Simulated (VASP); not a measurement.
Wanted: the native input for a VASP 6.6.1 run.

```yaml
Task: relaxation of shape and atoms at fixed volume
Functional: BLYP
Dispersion: D3(BJ)
Potentials_or_basis: VASP PAW PBE potentials, release 64 (Co, Pd, O)
Cutoff: 600 eV
k_mesh: 10 × 10 × 10
Occupations: gaussian, width 0.05 eV
Spin: collinear spin, zero start
Starting_moments: "[0.0, 0.0, 0.0, 0.0] μB"
Hubbard_terms: Co d U = 3.3 eV
Dipole_correction: no
Further_INCAR_settings: ALGO = Fast; EDIFF = 1e-07; IBRION = 2; EDIFFG = -0.01; NSW = 60; ISIF = 4
```

The structure of CoPdO2 lies in POSCAR:

```
CoPdO2
1.0
    1.4187406407      0.8191102910      5.9225164717
   -1.4187406407      0.8191102910      5.9225164717
    0.0000000000     -1.6382205815      5.9225164718
Co Pd O
1 1 2
Direct
    0.5000000000      0.5000000000      0.5000000000
    0.0000000000      0.0000000000      0.0000000000
    0.1120807899      0.1120807899      0.1120807899
    0.8879192101      0.8879192101      0.8879192101
```

These files were run (other wordings do the same):

INCAR

```
SYSTEM = CoPdO2
  PREC = Accurate
  ENCUT = 600
  EDIFF = 1E-7
  ISMEAR = 0
  SIGMA = 0.05
  LREAL = .False.
  LASPH = .True.
  NELM = 150
  ALGO = Fast
  ISIF = 4
  LWAVE = .False.
  LCHARG = .False.
  ISPIN = 2
  MAGMOM = 0 0 0 0
  LORBIT = 11
  LMAXMIX = 4
  LDAU = .True.
  LDAUTYPE = 2
  LDAUL = 2 -1 -1
  LDAUU = 3.3 0 0
  LDAUJ = 0 0 0
  LDAUPRINT = 1
  GGA = B5
  ALDAX = 1.0
  AGGAX = 1.0
  AGGAC = 1.0
  ALDAC = 0.0
  IVDW = 12
  VDW_S6 = 1.0
  VDW_S8 = 2.6996
  VDW_A1 = 0.4298
  VDW_A2 = 4.2359
  IBRION = 2
  NSW = 60
  EDIFFG = -0.01
```

KPOINTS

```
regular mesh
0
Gamma
  10 10 10
  0 0 0
```

Potentials or basis: VASP PAW PBE potentials, release 64 (Co, Pd, O).

Launch:

```bash
$ cat potpaw_PBE.64/Co/POTCAR potpaw_PBE.64/Pd/POTCAR potpaw_PBE.64/O/POTCAR > POTCAR
$ mpirun -np 1 vasp_std > vasp.out
```

It gave:

```json
{"Energy gained by relaxing": "0.4 meV/atom", "Ionic steps": "5", "Pressure after relaxing": "3.4 GPa", "Net moment": "0.00 μB per cell", "Valence electrons inside the program's atomic spheres": "Co 8.42; Pd 9.40; O 5.03", "Dispersion energy per atom": "-0.627 eV"}
```

Caveat: no moment was typed at the start, so none could form; the PAW data sets were made with another functional, which shifts forces and pressure a little.

Run time: 72 min on 1 thread of Oxide Virtual Turin-like Processor (shared host), peak memory 0.57 GiB.
